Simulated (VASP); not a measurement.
Write the native input for VASP 6.6.1 that does the following.

```yaml
Task: single point
Functional: PBE
Potentials_or_basis: VASP PAW PBE potentials, release 64 (Lu, Sc_sv, N)
Cutoff: 600 eV
k_mesh: 4 × 4 × 6
Occupations: gaussian, width 0.1 eV
Spin: no spin polarisation
Dipole_correction: no
Further_INCAR_settings: ALGO = Normal; EDIFF = 1e-06; NBANDS = 31
```

The structure of LuScN2 lies in POSCAR:

```
LuScN2
1.0
    3.8902431400      0.0000000000      0.0000000000
    0.0000000000      3.8902431400      0.0000000000
    0.0000000000      0.0000000000      3.6296028600
Lu Sc N
1 1 2
Direct
    0.5000000000      0.5000000000      0.0000000000
    0.0000000000      0.0000000000      0.0000000000
    0.0000000000      0.5000000000      0.5000000000
    0.5000000000      0.0000000000      0.5000000000
```

These files were run (other wordings do the same):

INCAR

```
SYSTEM = LuScN2
PREC = Accurate ; ENCUT = 600
EDIFF = 1E-6 ; ISMEAR = 0
SIGMA = 0.1 ; LREAL = .FALSE.
LASPH = .TRUE. ; NELM = 120
ALGO = Normal ; ISIF = 2
LWAVE = .FALSE. ; LCHARG = .TRUE.
GGA = PE ; LELF = .TRUE.
LVHAR = .TRUE. ; NBANDS = 31
GGA_COMPAT = .FALSE.
```

KPOINTS

```
Automatic mesh
0
G
  4 4 6
  0 0 0
```

Potentials or basis: VASP PAW PBE potentials, release 64 (Lu, Sc_sv, N).

Run with:

```bash
$ cat potpaw_PBE.64/Lu/POTCAR potpaw_PBE.64/Sc_sv/POTCAR potpaw_PBE.64/N/POTCAR > POTCAR
$ mpirun -np 1 vasp_std > vasp.out
```

Results of the run:

```json
{
  "Pressure": "-13.7 GPa",
  "Band gap on the k mesh": "zero (band 23 reaches 4.70 eV, above the bottom of band 24 at 3.81 eV)"
}
```

Caveat: the k points lie up to 0.40 Å⁻¹ apart; spin-orbit coupling is left out, which moves the levels of the heavy elements.

It took 72 s on 1 thread of Intel Xeon 6975P-C (shared host), peak memory 0.22 GiB.
